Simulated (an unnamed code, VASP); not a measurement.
**Al2O3 in VASP and in the unnamed code**

```
Al O
1.0
     1.37516    0.79395    6.86895
    -1.37516    0.79395    6.86895
     0.00000   -1.58790    6.86895
Al O
2 3
Direct
  0.80706 0.80706 0.80706
  0.30674 0.30674 0.30674
  0.97183 0.97183 0.97183
  0.41788 0.41788 0.41788
  0.19349 0.19349 0.19349
```

Alike in both runs: task single point; functional PBE; k mesh 12 × 12 × 12; occupations gaussian, width 0.05 eV; no spin polarisation.

|  | VASP | unnamed code |
| --- | --- | --- |
| version | VASP 6.6.1 | unnamed code |
| potentials or method | VASP PAW PBE potentials, release 64 (Al, O), cutoff 600 eV | scalar-relativistic, plane waves, PAW |
| valence electrons in the cell | 24 | 24 |

|  | VASP | unnamed code | unnamed code less VASP |
| --- | --- | --- | --- |
| gap on the k mesh at the Fermi level (eV) | 2.99 | 2.94 | -0.043 |
| least direct gap on the mesh (eV) | 2.99 | 2.94 | -0.043 |
| rms of the force components (eV/Å) | 0.301 | 0.301 | -0.0004 |

Atom by atom the forces differ by 0.002 eV/Å (rms over components).

Time and hardware:

|  | VASP | unnamed code |
| --- | --- | --- |
| wall time | not given | 23 s |
| run on | 1 core | 1 thread |
| processor | Intel Xeon 8259CL | Intel Xeon at 2.5 GHz (Skylake/Cascade Lake) |
| launch command | `mpirun -np 1 vasp_std > vasp.out` | `dft run input.yaml --threads 1 --pin off --max-ram 2560MiB --backend cpu --events-out ev --progress --plain --runs-dir out` |

Each run was timed once on a host shared with other jobs, which can slow it. A time includes anything else that the run computed. The unnamed code was a development build.
